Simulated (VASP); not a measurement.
Here is a VASP 6.6.1 calculation.

File INCAR:

```
ALGO     = Normal         # electronic algorithm
EDIFF    = 1E-6           # SCF threshold, eV
ENCUT    = 500            # plane-wave cutoff, eV
GGA      = PS             # functional
GGA_COMPAT= False        
ISIF     = 2              # what is computed and relaxed
ISMEAR   = 0              # smearing method
LASPH    = True           # aspherical terms in the spheres
LCHARG   = True           # write CHGCAR
LELF     = True           # ELF
LREAL    = False          # projectors in reciprocal space
LVHAR    = True         
LWAVE    = False          # write WAVECAR
NBANDS   = 14             # bands
NELM     = 120            # most SCF steps
PREC     = Accurate       # precision mode
SIGMA    = 0.02           # smearing width, eV
```

KPOINTS

```
k-points
0
Gamma
  8 8 8
```

Contents of POSCAR:

```
NaCl
1.0
    0.0000000000      2.8018750375      2.8018750375
    2.8018750375      0.0000000000      2.8018750375
    2.8018750375      2.8018750375      0.0000000000
Na Cl
1 1
Direct
    0.0000000000      0.0000000000      0.0000000000
    0.5000000000      0.5000000000      0.5000000000
```

Potentials or basis: VASP PAW PBE potentials, release 64 (Na_pv, Cl).

Launch:

```console
$ cat potpaw_PBE.64/Na_pv/POTCAR potpaw_PBE.64/Cl/POTCAR > POTCAR
$ mpirun -np 1 vasp_std > vasp.out
```

Problem. Estimate the band gap on the k mesh.

Solution. 5.00 eV.

Problem. What does it give for the pressure?

Solution. 0.0 GPa.

Caveat: the cell differs from its parent crystal (strained); the PAW data sets were made with another functional, which shifts forces and pressure a little.

Run time: the PBEsol single point behind this (2 atoms in its input) took 21 s on one MPI rank of Intel Xeon Platinum 8375C (Ice Lake). The host was shared with other jobs.
